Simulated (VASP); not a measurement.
A run of VASP 6.6.1 is set up as follows.

File POSCAR:

```
Ba2ZnP2
1.0
    0.0000000000      0.0000000000      6.3303510000
    6.6981760000      0.0000000000      0.0000000000
    3.3490880000      6.4979050000     -3.1651760000
Ba Zn P
4 2 4
Direct
    0.3597000000      0.8314800000      0.7194000000
    0.6403000000      0.1685200000      0.2806000000
    0.1403000000      0.5508800000      0.2806000000
    0.8597000000      0.4491200000      0.7194000000
    0.2500000000      0.0000000000      0.0000000000
    0.7500000000      0.0000000000      0.0000000000
    0.1064900000      0.0935900000      0.2129800000
    0.8935100000      0.9064100000      0.7870200000
    0.3935100000      0.3065700000      0.7870200000
    0.6064900000      0.6934300000      0.2129800000
```

INCAR.step1

```
SYSTEM = Ba2ZnP2
PREC     = Accurate       ! precision mode
ENCUT    = 520            ! plane-wave cutoff, eV
ISMEAR   = -5             ! smearing method
SIGMA    = 0.1            ! smearing width, eV
LREAL    = .False.        ! projectors in reciprocal space
LASPH    = .True.         ! aspherical terms in the spheres
NELM     = 80             ! most SCF steps
NBANDS   = 53             ! bands
GGA      = PE             ! functional
ALGO     = Normal         ! electronic algorithm
EDIFF    = 1E-4           ! SCF threshold, eV
LWAVE    = .True.         ! write WAVECAR
LCHARG   = .False.        ! write CHGCAR
```

INCAR.step2

```
SYSTEM = Ba2ZnP2
PREC     = Accurate       ! precision mode
ENCUT    = 520            ! plane-wave cutoff, eV
EDIFF    = 1E-6           ! SCF threshold, eV
ISMEAR   = -5             ! smearing method
SIGMA    = 0.1            ! smearing width, eV
LREAL    = .False.        ! projectors in reciprocal space
LASPH    = .True.         ! aspherical terms in the spheres
NELM     = 80             ! most SCF steps
ALGO     = Normal         ! electronic algorithm
ISIF     = 2              ! what is computed and relaxed
LWAVE    = .False.        ! write WAVECAR
LCHARG   = .True.         ! write CHGCAR
METAGGA  = R2SCAN         ! meta-GGA
LMIXTAU  = .True.       
LELF     = .True.         ! ELF
LVHAR    = .True.       
NBANDS   = 53             ! bands
ISTART   = 1
```

File KPOINTS:

```
regular mesh
0
Gamma
  5 5 5
  0 0 0
```

Potentials or basis: VASP PAW PBE potentials, release 64 (Ba_sv, Zn, P).

The run is started by

```bash
$ cat potpaw_PBE.64/Ba_sv/POTCAR potpaw_PBE.64/Zn/POTCAR potpaw_PBE.64/P/POTCAR > POTCAR
$ cp INCAR.step1 INCAR
$ mpirun -np 1 vasp_std > vasp.out
$ cp INCAR.step2 INCAR
$ mpirun -np 1 vasp_std > vasp.out
```

Problem. What does it give for the largest force?

Solution. 0.149 eV/Å.

Problem. What does it give for the pressure?

Solution. 2.5 GPa.

Problem. Predict the band gap on the k mesh.

Solution. 0.85 eV (least direct gap 0.99 eV).

Forces in eV/Å, atoms in the order of the input:
```
Ba  -0.067 -0.050  0.000
Ba   0.067  0.050  0.000
Ba  -0.067  0.050  0.000
Ba   0.067 -0.050  0.000
Zn   0.000  0.000  0.000
Zn   0.000  0.000  0.000
P   -0.108 -0.103  0.000
P    0.108  0.103  0.000
P   -0.108  0.103  0.000
P    0.108 -0.103  0.000
```

Caveat: the PAW data sets were made with another functional, which shifts forces and pressure a little; spin-orbit coupling is left out, which moves the levels of the heavy elements. r2SCAN opens gaps a little over a GGA but as a rule still falls short of measured ones.

Time and hardware: the r2SCAN single point behind this (10 atoms in its input) needed 51 min (wall time) on one MPI rank of Intel Xeon 8259CL. The host was shared with other jobs, which can slow a run.
